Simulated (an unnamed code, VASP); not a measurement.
O in VASP and in the unnamed code

File INCAR:

```
SYSTEM = O
PREC = Accurate
ENCUT = 520
EDIFF = 1E-7
ISMEAR = -1
SIGMA = 0.02
LREAL = .FALSE.
LASPH = .TRUE.
NELM = 150
ALGO = Normal
ISIF = 2
LWAVE = .FALSE.
LCHARG = .FALSE.
ISPIN = 2
MAGMOM = 1 1
LORBIT = 11
GGA = PE
NBANDS = 17
```

The input KPOINTS:

```
Automatic mesh
0
G
  8 8 8
  0 0 0
```

POSCAR

```
O
1.0
    1.6410465630      0.9474586749      3.6564629682
   -1.6410465630      0.9474586749      3.6564629682
    0.0000000000     -1.8949173498      3.6564629682
O
2
Direct
    0.9453852800      0.9453852800      0.9453852800
    0.0546147200      0.0546147200      0.0546147200
```

Input for the unnamed code:

```yaml
crystal:
  lattice:
    - [1.641046563, 0.9474586749, 3.6564629682]
    - [-1.641046563, 0.9474586749, 3.6564629682]
    - [0.0, -1.8949173498, 3.6564629682]
  atoms:
    - { symbol: O, position: [0.94538528, 0.94538528, 0.94538528], spin: 1.0 }
    - { symbol: O, position: [0.05461472, 0.05461472, 0.05461472], spin: 1.0 }
magnetization:
  spin_polarized: true
kpoints:
  mp_grid: { grid: [8, 8, 8] }
scf:
  occupations: { method: fermi_dirac, width: 0.02 }
hamiltonian:
  xc: pbe
  pseudopotentials: { kind: all_electron, lapw: { basis_error: 0.001 } }
output:
  forces: true
  stress: true
  eigenvalues: true
```

Change from the starting cell: volume scaled by 0.9405.

Alike in both runs: task single point; functional PBE; k mesh 8 × 8 × 8; occupations fermi-dirac, width 0.02 eV; collinear spin.

|  | VASP | unnamed code |
| --- | --- | --- |
| version | VASP 6.6.1 | unnamed code |
| potentials or method | VASP PAW PBE potentials, release 64 (O), cutoff 520 eV | all-electron LAPW, scalar-relativistic |

```tsv
	VASP	unnamed code	unnamed code less VASP
gap on the k mesh at the Fermi level (eV)	1.18	1.17	-0.001
pressure (GPa)	6.6	4.3	-2.29
traceless stress, the component that is largest in VASP (GPa)	10.63	5.44	-5.186
rms of the force components (eV/Å)	1.661	0.855	-0.8061
net moment per atom (μB)	1.00	1.00	0.000
size of the moment on the site where the two differ most (μB)	0.81	0.63	-0.178
```

Site moments also hang on the region over which each program counts them. Atom by atom the forces differ by 0.806 eV/Å (rms over components). The unnamed code ran all-electron here, and VASP with PAW potentials. The unnamed code's warnings: stability check not made.

Noted on VASP's run: the standard files for N, O and F lose accuracy on very short bonds.
